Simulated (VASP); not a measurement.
# MgRh (R3m) in VASP: electric field gradients with LDA

Aim: the electric field gradients of MgRh with LDA.

All numbers are computed with VASP 6.6.1; they aren't measurements. Logs are shortened: lines on timing, memory, paths and dates and some standing lists are left out, and cuts for length are marked.

## 1. The cell of the first run

Symmetry: R3m, No. 160, trigonal system. Conventional cell: a = 4.383 Å, b = 4.383 Å, c = 5.368 Å, α = 90.00°, β = 90.00°, γ = 120.00°. Mg (site symmetry 3m) has 7 Rh at 2.20 to 2.88 Å within 2.9 Å. Rh (site symmetry 3m) has 7 Mg at 2.20 to 2.88 Å within 2.9 Å.

## 2. Electric field gradients, LDA

The input, INCAR:

```
SYSTEM = MgRh
ALGO = Normal
EDIFF = 1E-8
ENCUT = 520
GGA = CA
GGA_COMPAT = .FALSE.
ISIF = 2
ISMEAR = -1
LASPH = .TRUE.
LCHARG = .FALSE.
LEFG = .TRUE.
LREAL = .FALSE.
LWAVE = .FALSE.
NBANDS = 16
NELM = 120
PREC = Accurate
SIGMA = 0.05
```

The input, KPOINTS:

```
k-points
0
G
  10 10 10
  0 0 0
```

The input, POSCAR:

```
MgRh
1.0
    3.0992000000      0.0000000000      0.0000000000
    0.0000000000      3.0992000000      0.0000000000
    0.0000000000      0.0000000000      3.0992000000
Mg Rh
1 1
Direct
   -0.0450000000     -0.0450000000     -0.0450000000
    0.5450000000      0.5450000000      0.5450000000
```

Potentials or basis: VASP PAW LDA potentials, release 64 (Mg, Rh_pv).

Launch:

```sh
$ cat potpaw_LDA.64/Mg/POTCAR potpaw_LDA.64/Rh_pv/POTCAR > POTCAR
$ mpirun -np 1 vasp_std > vasp.out
```

OUTCAR:

```text
SYSTEM = MgRh
   EDIFF = 1E-8
   ENCUT = 520
   GGA = CA
   ISIF = 2
   ISMEAR = -1
   LASPH = .TRUE.
   LREAL = .FALSE.
   NELM = 120
   PREC = Accurate

 ion  position               nearest neighbor table
   1  0.955  0.955  0.955-   2 2.20   2 2.56   2 2.56   2 2.56   2 2.88   2 2.88   2 2.88   2 3.17

   2  0.545  0.545  0.545-   1 2.20   1 2.56   1 2.56   1 2.56   1 2.88   1 2.88   1 2.88   1 3.17

  LATTYP: Found a simple cubic cell.
 ALAT       =     3.0992000000

  Lattice vectors:

 A1 = (   3.0992000000,   0.0000000000,   0.0000000000)
 A2 = (   0.0000000000,   3.0992000000,   0.0000000000)
 A3 = (   0.0000000000,   0.0000000000,   3.0992000000)

Analysis of symmetry for initial positions (statically):
=====================================================================
 Subroutine PRICEL returns:
 Original cell was already a primitive cell.

 Routine SETGRP: Setting up the symmetry group for a
 simple cubic supercell.

 Subroutine GETGRP returns: Found  6 space group operations
 (whereof  6 operations were pure point group operations)
 out of a pool of 48 trial point group operations.

The static configuration has the point symmetry C_3v.

Analysis of symmetry for dynamics (positions and initial velocities):
=====================================================================
 Subroutine PRICEL returns:
 Original cell was already a primitive cell.

 Routine SETGRP: Setting up the symmetry group for a
 simple cubic supercell.

 Subroutine GETGRP returns: Found  6 space group operations
 (whereof  6 operations were pure point group operations)
 out of a pool of 48 trial point group operations.

The dynamic configuration has the point symmetry C_3v.

 Subroutine INISYM returns: Found  6 space group operations
 (whereof  6 operations are pure point group operations),
 and found     1 'primitive' translations

----------------------------------------------------------------------------------------

                                     Primitive cell

  volume of cell :      29.7679

  direct lattice vectors                    reciprocal lattice vectors
     3.099200000  0.000000000  0.000000000     0.322663913  0.000000000  0.000000000
     0.000000000  3.099200000  0.000000000     0.000000000  0.322663913  0.000000000
[... 126 lines left out ...]
  ext. energy  EPLUGINS =         0.00000000
  ---------------------------------------------------
  free energy    TOTEN  =       -10.71365862 eV

  energy without entropy =      -10.70325434  energy(sigma->0) =      -10.70845648

 E-fermi :   6.4621     XC(G=0): -11.9274

 val. band max:        6.4537975159   @ k =   0.5000   0.2000   0.1000
 cond. band min:       6.4838528050   @ k =   0.4000   0.4000   0.4000
 fundamental gap:      0.0300552891
 Fermi energy:         6.4621025187

 k-point     1 :       0.0000    0.0000    0.0000
  band No.  band energies     occupation
      1     -38.5202      2.00000
      2     -38.4379      2.00000
      3     -38.4379      2.00000
      4      -0.4231      2.00000
      5       3.4525      2.00000
      6       3.4525      2.00000
[... 433 lines left out ...]
      3     -38.4415      2.00000
      4       2.2258      2.00000
      5       3.6841      2.00000
      6       4.8275      2.00000
[... 8 lines left out ...]
     15      22.7347      0.00000
     16      23.5253      0.00000

 [... further k-points ...]

------------------------ aborting loop because EDIFF is reached ----------------------------------------

  FORCE on cell =-STRESS in cart. coord.  units (eV):
  Direction    XX          YY          ZZ          XY          YZ          ZX
  --------------------------------------------------------------------------------------
  -------------------------------------------------------------------------------------
  Total        0.7970922      0.7970922      0.7970922      1.5838774      1.5838774      1.5838774
  in kB       42.9012882     42.9012882     42.9012882     85.2478306     85.2478306     85.2478306
  external PRESSURE =      42.9012882 kB  Pullay stress =       0.0000000 kB

 VOLUME and BASIS-vectors are now :
 -----------------------------------------------------------------------------
  energy-cutoff  :      520.00
  volume of cell :       29.77
      direct lattice vectors                 reciprocal lattice vectors
     3.099200000  0.000000000  0.000000000     0.322663913  0.000000000  0.000000000
     0.000000000  3.099200000  0.000000000     0.000000000  0.322663913  0.000000000
     0.000000000  0.000000000  3.099200000     0.000000000  0.000000000  0.322663913

 POSITION                                       TOTAL-FORCE (eV/Angst)
 -----------------------------------------------------------------------------------
      2.95974      2.95974      2.95974         2.209452      2.209452      2.209452
      1.68906      1.68906      1.68906        -2.209452     -2.209452     -2.209452
 -----------------------------------------------------------------------------------
    total drift:                               -0.000230     -0.000230     -0.000227

  FREE ENERGIE OF THE ION-ELECTRON SYSTEM (eV)
  ---------------------------------------------------
  free  energy   TOTEN  =       -10.7136586249 eV

  energy  without entropy=      -10.7032543387  energy(sigma->0) =      -10.70845648

 Electric field gradients (V/A^2)
---------------------------------------------------------------------
 ion       V_xx      V_yy      V_zz      V_xy      V_xz      V_yz
---------------------------------------------------------------------
   1      -0.000     0.000     0.000    -2.301    -2.301    -2.301
   2       0.000     0.000     0.000     8.392     8.392     8.392
---------------------------------------------------------------------

 Electric field gradients after diagonalization (V/A^2)
 (convention: |V_zz| > |V_xx| > |V_yy|)
----------------------------------------------------------------------
 ion       V_xx      V_yy      V_zz     asymmetry (V_yy - V_xx)/ V_zz
----------------------------------------------------------------------
   1       2.301     2.301    -4.602       0.000
   2      -8.392    -8.392    16.784       0.000
----------------------------------------------------------------------

           NMR quadrupolar parameters

 Cq : quadrupolar parameter    Cq=e*Q*V_zz/h
 eta: asymmetry parameters     (V_yy - V_xx)/ V_zz
 Q  : nuclear electric quadrupole moment in mb (millibarn)
----------------------------------------------------------------------
 ion       Cq(MHz)       eta       Q (mb)
----------------------------------------------------------------------
   1      -0.011       0.000       1.000
   2       0.041       0.000       1.000
----------------------------------------------------------------------
```

OSZICAR:

```text
N       E                     dE             d eps       ncg     rms          rms(c)
DAV:   1     0.126117714146E+03    0.12612E+03   -0.99149E+03  3840   0.102E+03
DAV:   2    -0.898298078978E+01   -0.13510E+03   -0.12782E+03  4144   0.299E+02
DAV:   3    -0.109579784356E+02   -0.19750E+01   -0.19713E+01  4480   0.397E+01
DAV:   4    -0.109695452892E+02   -0.11567E-01   -0.11566E-01  4296   0.309E+00
DAV:   5    -0.109697189941E+02   -0.17370E-03   -0.17370E-03  4704   0.386E-01    0.530E+00
DAV:   6    -0.107874272672E+02    0.18229E+00   -0.64455E-01  3984   0.899E+00    0.163E+00
DAV:   7    -0.107318798513E+02    0.55547E-01   -0.95987E-02  4128   0.352E+00    0.136E+00
DAV:   8    -0.107143734540E+02    0.17506E-01   -0.16214E-02  4448   0.111E+00    0.163E-01
DAV:   9    -0.107136829464E+02    0.69051E-03   -0.10637E-03  4368   0.338E-01    0.406E-02
DAV:  10    -0.107136618964E+02    0.21050E-04   -0.82105E-05  5320   0.764E-02    0.181E-02
DAV:  11    -0.107136588264E+02    0.30700E-05   -0.50507E-06  4144   0.359E-02    0.280E-03
DAV:  12    -0.107136586337E+02    0.19277E-06   -0.55231E-07  4576   0.113E-02    0.879E-04
DAV:  13    -0.107136586249E+02    0.88030E-08   -0.32557E-08  4376   0.271E-03
   1 F= -.10713659E+02 E0= -.10708456E+02  d E =-.104043E-01
```

Wall time 52 s (1 thread of Intel Xeon 8481C, shared host); peak memory 0.17 GiB.

What came out:

* Free energy: -10.7137 eV
* Pressure: 4.3 GPa
* Largest force: 3.827 eV/Å
* Band gap on the k mesh: zero (an odd number of electrons rules out a gap without spin polarisation)
* Largest electric field gradient by atom: Mg -4.6; Rh +16.8 V/Å²

Forces on the atoms (eV/Å):
```
Mg   2.209  2.209  2.209
Rh  -2.209 -2.209 -2.209
```

Levels at points of the mesh, in eV from the Fermi level:
```tsv
k point	band 7	band 8	band 9	band 10	band 11	band 12
(0.00, 0.00, 0.00)	-0.39	-0.16	-0.16	8.04	8.04	8.96
(0.50, 0.00, 0.00)	-1.28	-1.27	-0.13	1.68	9.74	12.09
(0.50, 0.50, 0.00)	-1.08	0.60	0.83	1.03	4.57	7.03
(0.50, 0.50, 0.50)	0.68	0.68	4.57	4.57	4.70	6.55
```

Electric field gradients, principal values (V/Å²):
```tsv
atom	least	middle	greatest (by size)
1 Mg	2.301	2.301	-4.602
2 Rh	-8.392	-8.392	16.784
```

Caveat: the cell stands under pressure; without QUAD_EFG the Cq values of the log hold for a quadrupole moment of 1 mb, not for the nuclei; forces of over 1 eV/Å act on the atoms, so gaps and moduli don't describe the material at rest.

The gap in the log of VASP goes by the Fermi energy; the results here count the filled bands.